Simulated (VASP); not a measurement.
# CdInS2 (P-3m1) in VASP: further runs, part 2 of 2

VASP 6.6.1.

**3. Relaxation of cell and atoms, PBE, target pressure 10 GPa, at which the enthalpy is minimised**

INCAR

```
ALGO = Normal
EDIFF = 1E-6
EDIFFG = -0.01
ENCUT = 600
GGA = PE
IBRION = 2
ISIF = 3
ISMEAR = -1
LASPH = True
LCHARG = False
LREAL = False
LWAVE = False
NELM = 60
NSW = 80
PREC = Accurate
PSTRESS = 100.0
SIGMA = 0.15
```

KPOINTS

```
k-points
0
Gamma
  6 6 3
```

POSCAR

```
CdInS2
1.0
    3.8694960000      0.0000000000      0.0000000000
   -1.9347480000      3.3510820000      0.0000000000
    0.0000000000      0.0000000000      6.8105290000
Cd In S
1 1 2
Direct
    0.0000000000      0.0000000000      0.0000000000
    0.0000000000      0.0000000000      0.5000000000
    0.6666666667      0.3333333333      0.7550490000
    0.3333333333      0.6666666667      0.2449510000
```

Potentials or basis: VASP PAW PBE potentials, release 64 (Cd, In_d, S).

Started as:

```
> cat potpaw_PBE.64/Cd/POTCAR potpaw_PBE.64/In_d/POTCAR potpaw_PBE.64/S/POTCAR > POTCAR
> mpirun -np 1 vasp_std > vasp.out
```

OUTCAR:

```text
EDIFF = 1E-6
   EDIFFG = -0.01
   ENCUT = 600
   GGA = PE
   IBRION = 2
   ISIF = 3
   ISMEAR = -1
   LASPH = True
   LREAL = False
   NELM = 60
   NSW = 80
   PREC = Accurate
   PSTRESS = 100.0

 ion  position               nearest neighbor table
   1  0.000  0.000  0.000-   3 2.79   4 2.79   3 2.79   4 2.79   3 2.79   4 2.79   2 3.41   2 3.41

   2  0.000  0.000  0.500-   3 2.83   4 2.83   3 2.83   4 2.83   3 2.83   4 2.83   1 3.41   1 3.41

   3  0.667  0.333  0.755-   1 2.79   1 2.79   1 2.79   2 2.83   2 2.83   2 2.83
   4  0.333  0.667  0.245-   1 2.79   1 2.79   1 2.79   2 2.83   2 2.83   2 2.83

  LATTYP: Found a hexagonal cell.
 ALAT       =     3.8694960000
 C/A-ratio  =     1.7600558316

  Lattice vectors:

 A1 = (   3.8694960000,   0.0000000000,   0.0000000000)
 A2 = (  -1.9347480000,   3.3510820000,   0.0000000000)
 A3 = (   0.0000000000,   0.0000000000,   6.8105290000)

Analysis of symmetry for initial positions (statically):
=====================================================================
 Subroutine PRICEL returns:
 Original cell was already a primitive cell.

 Routine SETGRP: Setting up the symmetry group for a
 hexagonal supercell.

 Subroutine GETGRP returns: Found 12 space group operations
 (whereof 12 operations were pure point group operations)
 out of a pool of 24 trial point group operations.

The static configuration has the point symmetry D_3d.

Analysis of symmetry for dynamics (positions and initial velocities):
=====================================================================
 Subroutine PRICEL returns:
 Original cell was already a primitive cell.

 Routine SETGRP: Setting up the symmetry group for a
 hexagonal supercell.

 Subroutine GETGRP returns: Found 12 space group operations
 (whereof 12 operations were pure point group operations)
 out of a pool of 24 trial point group operations.

The dynamic configuration has the point symmetry D_3d.

 Subroutine INISYM returns: Found 12 space group operations
 (whereof 12 operations are pure point group operations),
 and found     1 'primitive' translations

----------------------------------------------------------------------------------------

                                     Primitive cell

  volume of cell :      88.3121

  direct lattice vectors                    reciprocal lattice vectors
     3.869496000  0.000000000  0.000000000     0.258431589  0.149205540  0.000000000
    -1.934748000  3.351082000  0.000000000     0.000000000  0.298411080  0.000000000
     0.000000000  0.000000000  6.810529000     0.000000000  0.000000000  0.146831472

  length of vectors
     3.869496000  3.869496142  6.810529000     0.298411091  0.298411080  0.146831472

  position of ions in fractional coordinates (direct lattice)
     0.000000000  0.000000000  0.000000000
     0.000000000  0.000000000  0.500000000
     0.666666667  0.333333333  0.755049000
     0.333333333  0.666666667  0.244951000

  ion indices of the primitive-cell ions
   primitive index   ion index
                 1           1
                 2           2
                 3           3
                 4           4

----------------------------------------------------------------------------------------

 KPOINTS: k-points

Automatic generation of k-mesh.
 Grid dimensions read from file:
 generate k-points for:    6    6    3

 Generating k-lattice:

  Cartesian coordinates                     Fractional coordinates (reciprocal lattice)
     0.043071932  0.024867590  0.000000000     0.166666667  0.000000000  0.000000000
     0.000000000  0.049735180  0.000000000     0.000000000  0.166666667  0.000000000
     0.000000000  0.000000000  0.048943824     0.000000000  0.000000000  0.333333333

  Length of vectors
     0.049735182  0.049735180  0.048943824

  Shift w.r.t. Gamma in fractional coordinates (k-lattice)
     0.000000000  0.000000000  0.000000000

 Subroutine IBZKPT returns following result:
 ===========================================

 Found     17 irreducible k-points:

 Following reciprocal coordinates:
            Coordinates               Weight
  0.000000  0.000000  0.000000      1.000000
  0.166667  0.000000  0.000000      6.000000
  0.333333  0.000000  0.000000      6.000000
  0.500000  0.000000  0.000000      3.000000
  0.166667  0.166667  0.000000      6.000000
  0.333333  0.166667  0.000000     12.000000
[... 9 lines left out ...]
 -0.166667  0.500000  0.333333     12.000000
  0.333333  0.333333  0.333333      4.000000
   k-points           NKPTS =     17   k-points in BZ     NKDIM =     17   number of bands    NBANDS=     22
   number of dos      NEDOS =    301   number of ions     NIONS =      4
   total plane-waves  NPLWV =  55296
   dimension x,y,z NGX =    32 NGY =   32 NGZ =   54
   dimension x,y,z NGXF=    64 NGYF=   64 NGZF=  108
   ions per type =               1   1   2
   NGX,Y,Z   is equivalent  to a cutoff of  13.75, 13.75, 13.18 a.u.
   NGXF,Y,Z  is equivalent  to a cutoff of  27.50, 27.50, 26.36 a.u.
 SYSTEM =  unknown system
   PREC   = accura    normal or accurate (medium, high low for compatibility)
   ISTART =      0    job   : 0-new  1-cont  2-samecut
   ICHARG =      2    charge: 1-file 2-atom 10-const
   ISPIN  =      1    spin polarized calculation?
   LNONCOLLINEAR =      F non collinear calculations
   LSORBIT =      F    spin-orbit coupling
   LASPH  =      T    aspherical Exc in radial PAW
   ENCUT  =  600.0 eV  44.10 Ry    6.64 a.u.   7.73  7.73 13.60*2*pi/ulx,y,z
   NELM   =     60;   NELMIN=  2; NELMDL= -5     # of ELM steps
   EDIFF  = 0.1E-05   stopping-criterion for ELM
   LREAL  =      F    real-space projection
   EDIFFG = -.1E-01   stopping-criterion for IOM
   NSW    =     80    number of steps for IOM
   IBRION =      2    ionic relax: 0-MD 1-quasi-New 2-CG
   NFREE  =      1    steps in history (QN), initial steepest desc. (CG)
   ISIF   =      3    stress and relaxation
   ISYM   =      2    0-nonsym 1-usesym 2-fastsym
   POTIM  = 0.5000    time-step for ionic-motion
   TEBEG  =    0.0;   TEEND  =   0.0 temperature during run
   PSTRESS=  100.0 pullay stress
   NELECT =      37.0000    total number of electrons
   NUPDOWN=      -1.0000    fix difference up-down
   EMIN   =  10.00;   EMAX   =-10.00  energy-range for DOS
   EFERMI =   0.00;   METHOD = LEGACY
   ISMEAR =    -1;   SIGMA  =   0.15  broadening in eV -4-tet -1-fermi 0-gaus
   EFERMI_NEDOS =   21; number of points for ismear=-14 and -15
   IALGO  =     38    algorithm
   IMIX   =      4    mixing-type and parameters
     AMIX     =   0.40;   BMIX     =  1.00
     AMIX_MAG =   1.60;   BMIX_MAG =  1.00
  volume/ion in A,a.u.               =      22.08       148.99
  Fermi-wavevector in a.u.,A,eV,Ry     =   1.224998  2.314910 20.417169  1.500620
  Thomas-Fermi vector in A             =   2.360052
   LORBIT       =      0    0 simple, 1 ext, 2 COOP (PROOUT), +10 PAW based schemes
   GGA     = PE    functional components
   LHFCALC =     F    Hartree Fock is set to
   AEXX    =    0.0000 exact exchange contribution
   IVDW    =     0    specifies the selected vdW correction
   LEPSILON=     F    determine dielectric tensor
   LRPA    =     F    only Hartree local field effects (RPA)
 conjugate gradient relaxation of ions
 non-spin polarized calculation
  energy-cutoff  :      600.00
  volume of cell :       88.31
 maximum number of plane-waves:      2965
 NGX is ok and might be reduce to    32

--------------------------------------- Ionic step        1  -------------------------------------------

 number of electron      36.9999999 magnetization

 Free energy of the ion-electron system (eV)
  ---------------------------------------------------
  ext. energy  EPLUGINS =         0.00000000
  ---------------------------------------------------
  free energy    TOTEN  =       -13.13216861 eV

  energy without entropy =      -13.04260438  energy(sigma->0) =      -13.08738650

------------------------ aborting loop because EDIFF is reached ----------------------------------------

  FORCE on cell =-STRESS in cart. coord.  units (eV):
  Direction    XX          YY          ZZ          XY          YZ          ZX
  --------------------------------------------------------------------------------------
  -------------------------------------------------------------------------------------
  Total        0.1233303      0.1233303      0.1348326      0.0000000     -0.0000000      0.0000000
  in kB        2.2374853      2.2374855      2.4461620      0.0000000     -0.0000000      0.0000000
  external PRESSURE =     -97.6929557 kB  Pullay stress =     100.0000000 kB
[... 103 lines left out ...]
  energy  without entropy=      -12.7742660584  energy(sigma->0) =      -12.81304365

  enthalpy is  TOTEN    =        -7.9558196180 eV   P V=        4.8960016297

[... ionic steps 4 to 7 ...]

--------------------------------------- Ionic step        8  -------------------------------------------

 number of electron      36.9999998 magnetization

------------------------ aborting loop because EDIFF is reached ----------------------------------------
[... 75 lines left out ...]
--------------------------------------- Ionic step       10  -------------------------------------------

 number of electron      36.9999997 magnetization

 Free energy of the ion-electron system (eV)
  ---------------------------------------------------
  ext. energy  EPLUGINS =         0.00000000
  ---------------------------------------------------
  free energy    TOTEN  =       -12.83955886 eV

  energy without entropy =      -12.76399329  energy(sigma->0) =      -12.80177607

 E-fermi :   6.8132     XC(G=0): -10.6782

 val. band max:        6.7467174607   @ k =  -0.1667   0.5000   0.3333
 cond. band min:       6.8152839415   @ k =   0.5000   0.0000   0.0000
 fundamental gap:      0.0685664808
 Fermi energy:         6.8131839868

 k-point     1 :       0.0000    0.0000    0.0000
  band No.  band energies     occupation
      1      -8.2953      2.00000
      2      -8.2185      2.00000
      3      -8.2185      2.00000
      4      -8.1107      2.00000
      5      -8.1107      2.00000
      6      -8.1013      2.00000
[... 449 lines left out ...]
  energy  without entropy=      -12.7639932867  energy(sigma->0) =      -12.80177607

  enthalpy is  TOTEN    =        -7.9649153645 eV   P V=        4.8746434915

 reached required accuracy - stopping structural energy minimisation
```

CONTCAR:

```text
CdInS2
   1.00000000000000
     3.6862070827783602   -0.0000000000000000   -0.0000000000000000
    -1.8431035413891801    3.1923492421041559    0.0000000000000000
     0.0000000000000000    0.0000000000000000    6.6368700635139861
  Cd              In              S
     1     1     2
Direct
     0.0000000000000000    0.0000000000000000    0.0000000000000000
     0.0000000000000000    0.0000000000000000    0.5000000000000000
     0.6666666667000030    0.3333333332999970    0.7542927913609916
     0.3333333332999970    0.6666666667000030    0.2457072086390084

  0.00000000E+00  0.00000000E+00  0.00000000E+00
  0.00000000E+00  0.00000000E+00  0.00000000E+00
  0.00000000E+00  0.00000000E+00  0.00000000E+00
  0.00000000E+00  0.00000000E+00  0.00000000E+00
```

It took 2.3 min on 1 thread of AMD EPYC 9R45 (Zen 5), shared host; peak memory 0.23 GiB.

What came out:

- Free energy: -12.8396 eV
- Relaxed volume: 19.53 Å³/atom
- Relaxed cell: a = 3.686 Å, b = 3.686 Å, c = 6.637 Å, α = 90.00°, β = 90.00°, γ = 120.00°
- Space group after relaxing (to 0.1 Å): P-3m1 (No. 164)
- Energy change on relaxing (the run minimises the enthalpy): +73.2 meV/atom
- Ionic steps: 10
- Pressure after relaxing: 10.0 GPa
- Band gap on the k mesh: zero (an odd number of electrons rules out a gap without spin polarisation)

Step by step:
| step | energy change (eV) | largest force (eV/Å) | pressure (GPa) | volume (Å³) |
| --- | --- | --- | --- | --- |
| 1 | 0.0000 | 0.0879 | 0.23 | 88.31 |
| 2 | 0.8519 | 0.1339 | 20.16 | 72.20 |
| 3 | 0.2803 | 0.0124 | 9.90 | 78.44 |
| 4 | 0.2922 | 0.0154 | 10.14 | 78.25 |
| 5 | 0.2946 | 0.0328 | 10.16 | 78.10 |
| 6 | 0.3007 | 0.0462 | 10.18 | 77.98 |
| 7 | 0.2838 | 0.0268 | 9.83 | 78.24 |
| 8 | 0.2881 | 0.0323 | 9.91 | 78.18 |
| 9 | 0.2903 | 0.0165 | 9.96 | 78.14 |
| 10 | 0.2926 | 0.0009 | 9.99 | 78.10 |

Final structure:
```xyz
4
Lattice="3.6862 0.0000 0.0000 -1.8431 3.1923 0.0000 0.0000 0.0000 6.6369" Properties=species:S:1:pos:R:3 pbc="T T T"
Cd    0.0000    0.0000    0.0000
In    0.0000    0.0000    3.3184
S     1.8431    1.0641    5.0061
S     0.0000    2.1282    1.6307
```

Caveat: the cell is relaxed towards a set pressure, so the run minimises the enthalpy, not the energy; spin-orbit coupling is left out, which moves the levels of the heavy elements; an odd number of electrons without spin polarisation forces a metal; a magnetic or distorted state may lie lower.

The gap in the log of VASP goes by the Fermi energy; the results here count the filled bands.